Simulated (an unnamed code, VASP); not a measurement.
**Ge in VASP and in the unnamed code**

```
Ge
1.0
     3.06528    0.00000    0.00000
    -1.53264    2.65461    0.00000
     0.00000    0.00000    9.63433
Ge
4
Cartesian
  3.0653 0.0000 9.6343
  3.0653 0.0000 4.8172
  0.0000 1.7697 2.4086
  1.5326 0.8849 7.2257
```

Alike in both runs: task single point; functional r2SCAN; k mesh 13 × 13 × 4; occupations fermi-dirac, width 0.1 eV; no spin polarisation.

|  | VASP | unnamed code |
| --- | --- | --- |
| version | VASP 6.6.1 | unnamed code |
| potentials or method | VASP PAW PBE potentials, release 64 (Ge_d) | plane waves (500 eV) with PAW, scalar-relativistic |
| plane-wave cutoff (eV) | 520 | 500 |
| valence electrons in the cell | 56 | 56 |

|  | VASP | unnamed code | unnamed code less VASP |
| --- | --- | --- | --- |
| pressure (GPa) | -2.3 | -2.2 | +0.09 |
| traceless stress, the component that is largest in VASP (GPa) | 1.49 | 1.47 | -0.019 |

VASP's potentials were made for PBE, not for r2SCAN.

Time and hardware:

|  | VASP | unnamed code |
| --- | --- | --- |
| wall time | not given | 30 s |
| run on | 1 core | 1 thread |
| processor | Intel Xeon 6975P-C (Granite Rapids) | Intel Xeon Platinum 8259CL (Skylake/Cascade Lake) |
| launch command | `mpirun -np 1 vasp_std > vasp.out` | `dft run input.yaml --threads 1 --pin off --max-ram 3584MiB --backend cpu --events-out ev --progress --plain --runs-dir out` |

Each run was timed once on a host shared with other jobs, which can slow it. A run may also have computed things that aren't shown. The unnamed code was a development build. These times show the scale of the cost.
